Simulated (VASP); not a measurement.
Wanted: the native input for a VASP 6.6.1 run.

| Property | Result |
| --- | --- |
| Task | single point |
| Functional | LDA |
| Potentials or basis | VASP PAW LDA potentials, release 64 (C, Si) |
| Cutoff | 520 eV |
| k mesh | 6 × 4 × 1 |
| Occupations | gaussian, width 0.1 eV |
| Spin | no spin polarisation |
| Dipole correction | yes |
| Further INCAR settings | LREAL = Auto; ALGO = Normal; EDIFF = 1e-07; NBANDS = 58 |

The structure of SiC20 lies in POSCAR:

```
SiC20
1.0
    4.8886397374      0.0000000000      0.0000000000
    0.0000000000      6.7320639185      0.0000000000
    0.0000000000      0.0000000000     19.8779297502
C Si
20 1
Direct
    0.1873445658      0.7499862731      0.2012281988
    0.6873445658      0.7499862731      0.2012281988
    0.3122616418      0.2500137269      0.2189744258
    0.8122616418      0.2500137269      0.2189744258
    0.0622461176      0.2500137269      0.2544882356
    0.5622461176      0.2500137269      0.2544882356
    0.1871631936      0.7499862731      0.2722344626
    0.6871631936      0.7499862731      0.2722344626
    0.4371476695      0.7499862731      0.3077482725
    0.9371476696      0.7499862731      0.3077482725
    0.0327331600      0.2593588811      0.3267972099
    0.5327331600      0.2593588811      0.3267972099
    0.2778387656      0.2880713332      0.3614247234
    0.7778387656      0.2880713332      0.3614247234
    0.4611295625      0.6809589459      0.3746072660
    0.9611295625      0.6809589459      0.3746072660
    0.2151187046      0.6005973959      0.3990088605
    0.7151187046      0.6005973959      0.3990088605
    0.2458331930      0.4038298762      0.4214689284
    0.7458331930      0.4038298762      0.4214689284
    0.2458331930      0.9038298762      0.4248594691
```

One way to write it, as run:

INCAR

```
PREC = Accurate ; ENCUT = 520
EDIFF = 1E-7 ; ISMEAR = 0
SIGMA = 0.1 ; LREAL = Auto
LASPH = T ; NELM = 100
ALGO = Normal ; ISIF = 2
LWAVE = F ; LCHARG = F
LDIPOL = T ; IDIPOL = 3
DIPOL = 0.5 0.5 0.319 ; GGA = CA
NBANDS = 58
```

KPOINTS

```
Automatic mesh
0
Gamma
  6 4 1
```

Potentials or basis: VASP PAW LDA potentials, release 64 (C, Si).

Launch:

```sh
$ cat potpaw_LDA.64/C/POTCAR potpaw_LDA.64/Si/POTCAR > POTCAR
$ mpirun -np 1 vasp_std > vasp.out
```

It gave:

```json
{
 "Largest force": "2.746 eV/Å",
 "Band gap on the k mesh": "zero (bands 42 and 43 overlap by 0.10 eV)"
}
```

Run time: 19 min on 1 thread of AMD EPYC 7R13, on a shared host, peak memory 0.64 GiB.
